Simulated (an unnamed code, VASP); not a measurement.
## NiGeAs: VASP beside the unnamed code

```
CELL_PARAMETERS angstrom
3.90179 0.00000 0.00000
0.00000 3.90179 0.00000
0.00000 0.00000 6.44750
ATOMIC_POSITIONS crystal
Ni 0.00000 0.00000 0.00000
Ni 0.50000 0.50000 0.00000
Ge 0.00000 0.50000 0.83000
Ge 0.50000 0.00000 0.17000
As 0.00000 0.50000 0.33000
As 0.50000 0.00000 0.67000
```

Alike in both runs: task single point; functional r2SCAN; k mesh 9 × 9 × 5; occupations gaussian, width 0.2283 eV; no spin polarisation; Hubbard terms Ni d U = 5.53 eV.

|  | VASP | unnamed code |
| --- | --- | --- |
| version | VASP 6.6.1 | unnamed code |
| potentials or method | VASP PAW PBE potentials, release 64 (Ni, Ge_d, As) | PAW plane waves |
| plane-wave cutoff (eV) | 520 | 500 |
| valence electrons in the cell | 58 | 94 |

```csv
,VASP,unnamed code,unnamed code less VASP
pressure (GPa),2.0,6.4,+4.41
"traceless stress, the component that is largest in VASP (GPa)",-4.14,-4.78,-0.635
rms of the force components (eV/Å),0.797,1.016,+0.2189
```

VASP's potentials were made for PBE, not for r2SCAN. The programs project onto different local orbitals, so the same U acts differently, and such runs can settle in different states. Atom by atom the forces differ by 0.247 eV/Å (rms over components). VASP's potentials hold 58 valence electrons a cell and the unnamed code's 94, so a difference there can come from the potentials and not from the codes. The unnamed code's warnings: filled band counts differ across k points.
